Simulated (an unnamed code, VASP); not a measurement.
# Re: VASP beside the unnamed code

Contents of INCAR:

```
PREC = Accurate ; ENCUT = 520
EDIFF = 1E-6 ; ISMEAR = 0
SIGMA = 0.15 ; LREAL = False
LASPH = True ; NELM = 100
ALGO = Fast ; ISIF = 2
LWAVE = False ; LCHARG = False
GGA = PS ; NBANDS = 10
```

Contents of KPOINTS:

```
Automatic mesh
0
Gamma
  20 20 20
```

File POSCAR:

```
Re
1.0
    0.0246875000      1.9750000000      1.9750000000
    1.9750000000      0.0246875000      1.9750000000
    1.9996875000      1.9996875000      0.0000000000
Re
1
Direct
    0.0000000000      0.0000000000      0.0000000000
```

Input for the unnamed code:

```yaml
crystal:
  lattice:
    - [0.0246875, 1.975, 1.975]
    - [1.975, 0.0246875, 1.975]
    - [1.9996875, 1.9996875, 0.0]
  atoms:
    - { symbol: Re, position: [0.0, 0.0, 0.0] }
basis:
  ecutwfc: 420
kpoints:
  mp_grid: { grid: [20, 20, 20] }
hamiltonian:
  xc: pbesol
scf:
  occupations: { method: gaussian, width: 0.15 }
output:
  forces: true
  stress: true
  eigenvalues: true
```

Change from the starting cell: strain +0.0250 x Voigt [0, 0, 0, 0, 0, 1], atoms carried along.

Alike in both runs: task single point; functional PBEsol; k mesh 20 × 20 × 20; occupations gaussian, width 0.15 eV; no spin polarisation.

|  | VASP | unnamed code |
| --- | --- | --- |
| version | VASP 6.6.1 | unnamed code |
| potentials or method | VASP PAW PBE potentials, release 64 (Re) | scalar-relativistic, plane waves, PAW |
| plane-wave cutoff (eV) | 520 | 420 |
| valence electrons in the cell | 7 | 15 |

VASP gave:

| Quantity | Value |
| --- | --- |
| gap on the k mesh at the Fermi level (eV) | none |
| pressure (GPa) | -18.8 |
| traceless stress, the component that is largest in VASP (GPa) | -4.94 |

Question: What did the unnamed code give for the same quantities?

Answer: gap on the k mesh at the Fermi level (eV): none; pressure (GPa): -18.3; traceless stress, the component that is largest in VASP (GPa): -4.99.

VASP's potentials were made for PBE, not for PBEsol. A gap of «none» marks a metal or a gap that the smearing closes. The functional is the same, so the differences come from potentials, cutoffs and numerics. VASP's potentials hold 7 valence electrons a cell and the unnamed code's 15, so a difference there can come from the potentials and not from the codes.

Neither program's run includes spin-orbit coupling.

How long it took:

|  | VASP | unnamed code |
| --- | --- | --- |
| wall time | not given | 14 s |
| run on | 1 core | 1 thread |
| processor | Intel Xeon 6975P-C (Granite Rapids) | Arm Neoverse V1 |
| launch command | `mpirun -np 1 vasp_std > vasp.out` | `dft run input.yaml --threads 1 --pin off --max-ram 2560MiB --backend cpu --events-out ev --progress --plain --runs-dir out` |

Each run was timed once on a shared host, so it is rough. A run may also have computed things that aren't shown. The unnamed code was a development build. These times show the scale of the cost.
